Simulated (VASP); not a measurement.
# C10N in VASP: a series of runs, part 2 of 2

VASP 6.6.1. Earlier steps stand in the parts before.

### Step 5. Single point, PBE+D3(BJ)

INCAR

```
SYSTEM = C10N
PREC = Accurate
ENCUT = 520
EDIFF = 1E-6
ISMEAR = 0
SIGMA = 0.05
LREAL = Auto
LASPH = .True.
NELM = 100
ALGO = Normal
ISIF = 2
LWAVE = .False.
LCHARG = .False.
LDIPOL = .True.
IDIPOL = 3
DIPOL = 0.5 0.5 0.300
GGA = PE
IVDW = 12
NBANDS = 62
```

KPOINTS

```
regular mesh
0
Gamma
  5 8 1
  0 0 0
```

POSCAR

```
C10N
1.0
    5.0304222913      0.0000000000      0.0000000000
    0.0000000000      3.5570457144      0.0000000000
    0.0000000000      0.0000000000     23.3751415636
C N
20 2
Direct
    0.2500000000      0.0000000000      0.1711219583
    0.7500000000      0.0000000000      0.1711219583
    0.0000000000      0.2500000000      0.1711219583
    0.5000000000      0.2500000000      0.1711219583
    0.0000000000      0.5000000000      0.2249229405
    0.5000000000      0.5000000000      0.2249229405
    0.2500000000      0.7500000000      0.2249229405
    0.7500000000      0.7500000000      0.2249229405
    0.2500000000      0.0023818349      0.2785827709
    0.7500000000      0.0023818349      0.2785827709
    0.0000000000      0.2476181651      0.2785827709
    0.5000000000      0.2476181651      0.2785827709
    0.0000000000      0.5094747643      0.3338767234
    0.5000000000      0.5094747643      0.3338767234
    0.2500000000      0.7405252357      0.3338767234
    0.7500000000      0.7405252357      0.3338767234
    0.2500000000      0.0286707462      0.3796829011
    0.7500000000      0.0286707462      0.3796829011
    0.0000000000      0.2213292538      0.3796829011
    0.5000000000      0.2213292538      0.3796829011
    0.2500000000      0.5286707462      0.5037463209
    0.2500000000      0.5286707462      0.5508048595
```

Started as:

```
$ cat potpaw_PBE.64/C/POTCAR potpaw_PBE.64/N/POTCAR > POTCAR
$ mpirun -np 1 vasp_std > vasp.out
```

It took 12 min on 1 thread of Intel Xeon Platinum 8488C (Sapphire Rapids), shared host; peak memory 0.6 GiB.

The run converged. Its results:

```
Free energy                : -188.2935 eV
Largest force              : 4.367 eV/Å
Band gap on the k mesh     : zero (bands 45 and 46 overlap by 0.03 eV)
Dispersion energy per atom : -0.143 eV
```

Forces on the atoms (eV/Å):
```
C    0.000  4.265  0.941
C    0.000  4.255  0.950
C   -0.001 -4.260  0.944
C    0.001 -4.260  0.944
C   -0.002  1.066 -0.974
C    0.002  1.066 -0.974
C    0.000 -1.070 -0.963
C    0.000 -1.061 -0.983
C    0.000 -0.001 -0.011
C    0.000  0.000  0.025
C   -0.001  0.001  0.007
C    0.001  0.001  0.007
C    0.008  0.009 -0.003
C   -0.008  0.009 -0.003
C    0.000  0.011  0.019
C    0.000 -0.014 -0.034
C    0.000  0.002 -0.013
C    0.000 -0.014  0.076
C    0.000 -0.021  0.001
C    0.000 -0.021  0.001
N    0.000  0.045 -2.119
N    0.000 -0.008  2.163
```

Levels at points of the mesh, in eV from the Fermi level:
```
           k point  band 43  band 44  band 45  band 46  band 47  band 48
(0.00, 0.00, 0.00)    -0.72    -0.70    -0.05    -0.04     0.16     1.51
(0.00, 0.50, 0.00)    -0.37    -0.16    -0.16     0.14     0.64     0.64
```

Caveat: the standard files for N, O and F lose accuracy on very short bonds.

### Step 6. Single point, PBE+D3(BJ)

INCAR

```
SYSTEM = C10N
PREC = Accurate ; ENCUT = 520
EDIFF = 1E-6 ; ISMEAR = 0
SIGMA = 0.05 ; LREAL = Auto
LASPH = .True. ; NELM = 100
ALGO = Normal ; ISIF = 2
LWAVE = .False. ; LCHARG = .False.
LDIPOL = .True. ; IDIPOL = 3
DIPOL = 0.5 0.5 0.300 ; GGA = PE
IVDW = 12 ; NBANDS = 62
```

KPOINTS

```
Automatic mesh
0
Gamma
  5 8 1
  0 0 0
```

POSCAR: that of step 5 with these lines changed.

```diff
@@ -28,3 +28,3 @@
     0.5000000000      0.2213292538      0.3796829011
-    0.2500000000      0.5286707462      0.5037463209
-    0.2500000000      0.5286707462      0.5508048595
+    0.5000000000      0.0286707462      0.5037463209
+    0.5000000000      0.0286707462      0.5508048595
```

Potentials or basis: VASP PAW PBE potentials, release 64 (C, N).

Started as:

```
$ cat potpaw_PBE.64/C/POTCAR potpaw_PBE.64/N/POTCAR > POTCAR
$ mpirun -np 1 vasp_std > vasp.out
```

It took 13 min on 1 thread of Intel Xeon Platinum 8488C (Sapphire Rapids), shared host; peak memory 0.6 GiB.

The run converged. Its results:

```
Free energy                : -188.2107 eV
Largest force              : 4.366 eV/Å
Band gap on the k mesh     : zero (bands 45 and 46 overlap by 0.02 eV)
Dispersion energy per atom : -0.142 eV
```

Forces on the atoms (eV/Å):
```
C   -0.005  4.260  0.944
C    0.005  4.260  0.944
C    0.000 -4.262  0.946
C    0.000 -4.253  0.946
C    0.000  1.058 -0.985
C    0.000  1.064 -0.959
C   -0.001 -1.063 -0.976
C    0.001 -1.063 -0.976
C    0.001 -0.005 -0.001
C   -0.001 -0.005 -0.001
C    0.000  0.000  0.028
C    0.000  0.003 -0.024
C    0.000  0.027 -0.027
C    0.000 -0.045  0.000
C    0.013  0.004 -0.013
C   -0.013  0.004 -0.013
C   -0.026  0.012 -0.040
C    0.026  0.012 -0.040
C    0.000 -0.001  0.085
C    0.000  0.061 -0.151
N    0.000 -0.088 -1.886
N    0.000  0.022  2.197
```

Levels at points of the mesh, in eV from the Fermi level:
```
           k point  band 42  band 43  band 44  band 45  band 46  band 47  band 48  band 49
(0.00, 0.00, 0.00)    -0.80    -0.72    -0.70    -0.05    -0.03     0.16     1.51     3.22
(0.00, 0.50, 0.00)    -0.55    -0.33    -0.16    -0.15     0.14     0.63     0.64     0.96
```

Caveat: the standard files for N, O and F lose accuracy on very short bonds.

### Step 7. Single point, PBE+D3(BJ)

INCAR

```
PREC     = Accurate       # precision mode
ENCUT    = 520            # plane-wave cutoff, eV
EDIFF    = 1E-7           # SCF threshold, eV
ISMEAR   = 0              # smearing method
SIGMA    = 0.05           # smearing width, eV
LREAL    = Auto         
LASPH    = True           # aspherical terms in the spheres
NELM     = 100            # most SCF steps
ALGO     = Normal         # electronic algorithm
ISIF     = 2              # what is computed and relaxed
LWAVE    = False          # write WAVECAR
LCHARG   = False          # write CHGCAR
LDIPOL   = True         
IDIPOL   = 3            
DIPOL    = 0.5 0.5 0.300
GGA      = PE             # functional
IVDW     = 12             # dispersion correction
NBANDS   = 62             # bands
```

KPOINTS

```
regular mesh
0
Gamma
  5 8 1
```

POSCAR: that of step 6 with these lines changed.

```diff
@@ -28,3 +28,3 @@
     0.5000000000      0.2213292538      0.3796829011
-    0.5000000000      0.0286707462      0.5037463209
-    0.5000000000      0.0286707462      0.5508048595
+    0.5000000000      0.5286707462      0.5037463209
+    0.5000000000      0.5286707462      0.5508048595
```

Started as:

```
$ cat potpaw_PBE.64/C/POTCAR potpaw_PBE.64/N/POTCAR > POTCAR
$ mpirun -np 1 vasp_std > vasp.out
```

Wall time 14 min (1 thread of Intel Xeon Platinum 8488C (Sapphire Rapids), shared host); peak memory 0.6 GiB.

It converged, with:

* Free energy: -188.2867 eV
* Largest force: 4.365 eV/Å
* Band gap on the k mesh: zero (bands 45 and 46 overlap by 0.03 eV)
* Dispersion energy per atom: -0.143 eV

Forces on the atoms (eV/Å):
```
C   -0.002  4.261  0.945
C    0.002  4.261  0.945
C    0.000 -4.259  0.954
C    0.000 -4.261  0.936
C    0.000  1.061 -0.986
C    0.000  1.072 -0.962
C   -0.003 -1.064 -0.974
C    0.003 -1.064 -0.974
C   -0.001 -0.007  0.005
C    0.001 -0.007  0.005
C    0.000  0.002  0.028
C    0.000 -0.012 -0.006
C    0.000  0.014 -0.030
C    0.000  0.012  0.040
C    0.017  0.004 -0.017
C   -0.017  0.004 -0.017
C    0.006 -0.010  0.064
C   -0.006 -0.010  0.064
C    0.000  0.020  0.073
C    0.000 -0.074 -0.157
N    0.000  0.074 -2.091
N    0.000 -0.019  2.155
```

Levels at points of the mesh, in eV from the Fermi level:
```
           k point  band 42  band 43  band 44  band 45  band 46  band 47  band 48  band 49
(0.00, 0.00, 0.00)    -0.80    -0.72    -0.71    -0.05    -0.04     0.16     1.50     3.17
(0.00, 0.50, 0.00)    -0.54    -0.38    -0.16    -0.16     0.14     0.64     0.64     1.08
```

Caveat: the standard files for N, O and F lose accuracy on very short bonds.

### Step 8. Overview

```tsv
cell	gap on the mesh (eV)	largest force (eV/Å)
as given, atomic positions A	none	4.37
as given, atomic positions B	none	4.37
as given, atomic positions C	none	4.37
as given, atomic positions D	none	4.37
as given, atomic positions E	none	4.37
as given, atomic positions F	none	4.36
```

Alike in all rows: task single point; level PBE+D3(BJ); potentials or basis VASP PAW PBE potentials, release 64 (C, N); no spin polarisation; k mesh 5 × 8 × 1; cutoff (eV) 520; smearing gaussian 0.05 eV.

Caveats: the standard files for N, O and F lose accuracy on very short bonds.

Absolute energies hang on the potentials; compare differences alone.
